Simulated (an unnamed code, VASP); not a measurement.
**Co: VASP beside the unnamed code**

Contents of INCAR:

```
SYSTEM = Co
  ALGO = Normal
  EDIFF = 1E-6
  ENCUT = 600
  GGA_COMPAT = .False.
  ISIF = 2
  ISMEAR = -1
  LASPH = .True.
  LCHARG = .True.
  LMAXMIX = 4
  LNONCOLLINEAR = .True.
  LORBIT = 11
  LORBMOM = .True.
  LREAL = .False.
  LSORBIT = .True.
  LVHAR = .True.
  LWAVE = .False.
  MAGMOM = 0 0 1.546
  NBANDS = 20
  NELM = 200
  PREC = Accurate
  SIGMA = 0.05
```

The input KPOINTS:

```
k-points
0
Gamma
  14 14 14
  0 0 0
```

File POSCAR:

```
Co
1.0
    2.2550773701      0.0000000000      0.0000000000
    0.0000000000      2.2550773701      0.0000000000
    0.0000000000      0.0000000000      2.2550773701
Co
1
Direct
    0.0000000000      0.0000000000      0.0000000000
```

Input for the unnamed code:

```yaml
crystal:
  lattice:
    - [2.2550773701, 0.0, 0.0]
    - [0.0, 2.2550773701, 0.0]
    - [0.0, 0.0, 2.2550773701]
  atoms:
    - { symbol: Co, position: [0.0, 0.0, 0.0], spin: 1.546, spin_axis: [0, 0, 1] }
hamiltonian:
  xc: lda
  pseudopotentials:
    kind: paw_fr
    paw:
      Co: "pseudopotentials/Co.paw"
basis:
  ecutwfc: 420
  fft_grid_basis: typed
kpoints:
  mp_grid: { grid: [14, 14, 14], shift: [0, 0, 0] }
magnetization:
  noncollinear: true
  spin_orbit: true
scf:
  occupations: { method: fermi_dirac, width: 0.05 }
```

Alike in both runs: task single point; functional LDA; k mesh 14 × 14 × 14; occupations fermi-dirac, width 0.05 eV; non-collinear spin, spin-orbit coupling.

```csv
,VASP,unnamed code
version,VASP 6.6.1,unnamed code
potentials or method,"VASP PAW LDA potentials, release 64 (Co)","plane waves (420 eV) with PAW, fully relativistic with spin-orbit coupling"
plane-wave cutoff (eV),600,420
valence electrons in the cell,9,17
```

The unnamed code gave:

- net moment per atom (μB): 1.52

Task: Estimate VASP's values.

Result: net moment per atom (μB): 1.49.

The unnamed code warns that its potentials were made for another functional, while VASP's fit it. LDA's correlation is that of Perdew and Zunger in VASP and of Perdew and Wang (1992) in the unnamed code. VASP's potentials hold 9 valence electrons a cell and the unnamed code's 17, so a difference there can come from the potentials and not from the codes.

How long it took:

- unnamed code: 12 s of wall time on 2 threads of an Arm Neoverse V2.

Each run was timed once on a host shared with other jobs, which can slow it. A run may also have computed things that aren't shown. The unnamed code was a development build. These times show the scale of the cost.
